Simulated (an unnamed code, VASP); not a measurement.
**One calculation of Rh, two programs**

INCAR

```
SYSTEM = Rh
ALGO = Fast
EDIFF = 1E-6
ENCUT = 520
GGA = PE
ISIF = 2
ISMEAR = 0
LASPH = .True.
LCHARG = .True.
LELF = .True.
LREAL = .False.
LVHAR = .True.
LWAVE = .False.
NBANDS = 22
NELM = 60
PREC = Accurate
SIGMA = 0.15
```

The input KPOINTS:

```
k-points
0
Gamma
  22 22 16
  0 0 0
```

Contents of POSCAR:

```
Rh
1.0
    0.0000000000     -1.9149654119     -1.9149654119
    0.0000000000      1.9149654119     -1.9149654119
    3.8299308238      0.0000000000      0.0000000000
Rh
2
Direct
    0.5391651983      0.4608348017      0.5000000000
   -0.0391651983      0.0391651983      0.0000000000
```

Input for the unnamed code:

```yaml
crystal:
  lattice:
    - [0.0, -1.9149654119, -1.9149654119]
    - [0.0, 1.9149654119, -1.9149654119]
    - [3.8299308238, 0.0, 0.0]
  atoms:
    - { symbol: Rh, position: [0.5391651983, 0.4608348017, 0.5] }
    - { symbol: Rh, position: [-0.0391651983, 0.0391651983, 0.0] }
basis:
  ecutwfc: 420
kpoints:
  mp_grid: { grid: [22, 22, 16] }
hamiltonian:
  xc: pbe
scf:
  occupations: { method: gaussian, width: 0.15 }
output:
  forces: true
  stress: true
  eigenvalues: true
```

Change from the starting cell: mode 4 (178.8 1/cm) frozen in, largest displacement -0.150 Å.

Alike in both runs: task single point; functional PBE; k mesh 22 × 22 × 16; occupations gaussian, width 0.15 eV; no spin polarisation.

```csv
,VASP,unnamed code
version,VASP 6.6.1,unnamed code
potentials or method,"VASP PAW PBE potentials, release 64 (Rh_pv)","scalar-relativistic, plane waves, PAW"
plane-wave cutoff (eV),520,420
valence electrons in the cell,30,34
```

VASP gave:

```
gap on the k mesh at the Fermi level (eV)                     : none
pressure (GPa)                                                : 6.0
traceless stress, the component that is largest in VASP (GPa) : -7.82
rms of the force components (eV/Å)                            : 1.103
```

Estimate the unnamed code's values.

gap on the k mesh at the Fermi level (eV): none; pressure (GPa): 6.0; traceless stress, the component that is largest in VASP (GPa): -7.81; rms of the force components (eV/Å): 1.100.

Atom by atom the forces differ by 0.003 eV/Å (rms over components). A gap of «none» marks a metal or a gap that the smearing closes. With one functional, cell and mesh, what is left measures potentials, basis and numerics. VASP's potentials hold 30 valence electrons a cell and the unnamed code's 34, so a difference there can come from the potentials and not from the codes.

Time and hardware:

- unnamed code: 18 s of wall time on 2 threads of an Intel Xeon at 2.7 GHz, started by `dft run input.yaml --threads 2 --pin off --max-ram 5120MiB --backend cpu --events-out ev --progress --plain --runs-dir out`.

Each run was timed once on a host shared with other jobs, which can slow it. A run may also have computed things that aren't shown. The unnamed code was a development build.
